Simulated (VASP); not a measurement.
## Sn: single point with PBE

The system is Sn.

```
Sn
1.0
     0.00000    3.28391    3.28391
     3.28391    0.00000    3.28391
     3.28391    3.28391    0.00000
Sn
2
Direct
  0.50000 0.50000 0.50000
  0.75000 0.75000 0.75000
```

This isn't the form of Sn at room conditions, which is tetragonal (white tin).

- Program: VASP 6.6.1
- Task: single point
- Functional: PBE
- Potentials or basis: VASP PAW PBE potentials, release 64 (Sn_d)
- Cutoff: 520 eV
- k mesh: 14 × 14 × 14
- Occupations: fermi-dirac, width 0.1 eV
- Spin: no spin polarisation
- Dipole correction: no
- Further INCAR settings: ALGO = Normal; EDIFF = 1e-06; NBANDS = 21

```json
{
 "Pressure": "1.5 GPa",
 "Band gap on the k mesh": "zero (bands 14 and 15 overlap by 0.16 eV)"
}
```

Levels at points of the mesh, in eV from the Fermi level:
```csv
k point,band 11,band 12,band 13,band 14,band 15,band 16,band 17,band 18
"(0.00, 0.00, 0.00)",-10.41,-0.93,0.04,0.04,0.04,2.11,2.11,2.11
"(0.50, 0.00, 0.00)",-8.86,-6.20,-1.11,-1.11,-0.12,3.18,3.18,5.63
"(0.50, 0.50, 0.00)",-7.43,-7.43,-2.39,-2.39,0.82,0.82,7.46,7.46
```

Wall time 2 min on 1 thread of AMD EPYC 7R13 Processor (Zen 3), with other jobs on the host, peak memory 0.24 GiB.

Caveat: spin-orbit coupling is left out, which moves the levels of the heavy elements.
